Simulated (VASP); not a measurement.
A run of VASP 6.6.1 is set up as follows.

The input INCAR:

```
  PREC = Accurate
  ENCUT = 520
  EDIFF = 1E-6
  ISMEAR = -1
  SIGMA = 0.02
  LREAL = Auto
  LASPH = T
  NELM = 150
  ALGO = Normal
  ISIF = 2
  LWAVE = F
  LCHARG = F
  ISPIN = 2
  MAGMOM = 0 0 0 0 0 0 0 0 0 0 0 0 0 0 0 0 0 0 0.07
  LORBIT = 11
  LMAXMIX = 4
  GGA = PS
  NBANDS = 60
```

The input KPOINTS:

```
Automatic mesh
0
Gamma
  2 2 1
```

The input POSCAR:

```
AgC18
1.0
    7.3980000000      0.0000000000      0.0000000000
   -3.6990000000      6.4068560000      0.0000000000
    0.0000000000      0.0000000000     12.0000000000
C Ag
18 1
Direct
   -0.0042532555     -0.0075348970      0.0808205833
    0.2178581853      0.1034882008      0.0806617500
   -0.0043847973      0.3258573316      0.0799198333
    0.2173480814      0.4363374173      0.0808090833
   -0.0044342729      0.6587897402      0.0799283333
    0.2173997393      0.7700541420      0.0808180833
    0.3289890723     -0.0074890086      0.0808254167
    0.5510664201      0.1038332998      0.0807614167
    0.3289328017      0.3255417322      0.0807951667
    0.5511125645      0.4362640584      0.0808193333
    0.3271440665      0.6581491764      0.0837998333
    0.5511388253      0.7701343686      0.0899854167
    0.6632090856     -0.0058713665      0.0837655000
    0.8848892742      0.1037817925      0.0807500000
    0.6624684301      0.3258092581      0.0799370833
    0.8845323669      0.4368284538      0.0803308333
    0.6632636800      0.6581691550      0.0838895833
    0.8848589396      0.7700998743      0.0808295000
    0.5524505643      0.7693388145      0.2855527500
```

Potentials or basis: VASP PAW PBE potentials, release 64 (C, Ag).

Launch:

```sh
$ cat potpaw_PBE.64/C/POTCAR potpaw_PBE.64/Ag/POTCAR > POTCAR
$ mpirun -np 1 vasp_std > vasp.out
```

(1) What does it give for the net moment?

(2) Estimate the largest force.

Answers

(1) 0.00 μB per cell.

(2) 0.139 eV/Å.

Caveat: the k points lie up to 0.49 Å⁻¹ apart; there is no dipole correction, which matters where the two faces differ; the PAW data sets were made with another functional, which shifts forces and pressure a little.

Timing: the PBEsol single point behind this (19 atoms in its input) took 24 min (wall time) on one MPI rank of Intel Xeon 8259CL. The host was shared with other jobs, which can slow a run.
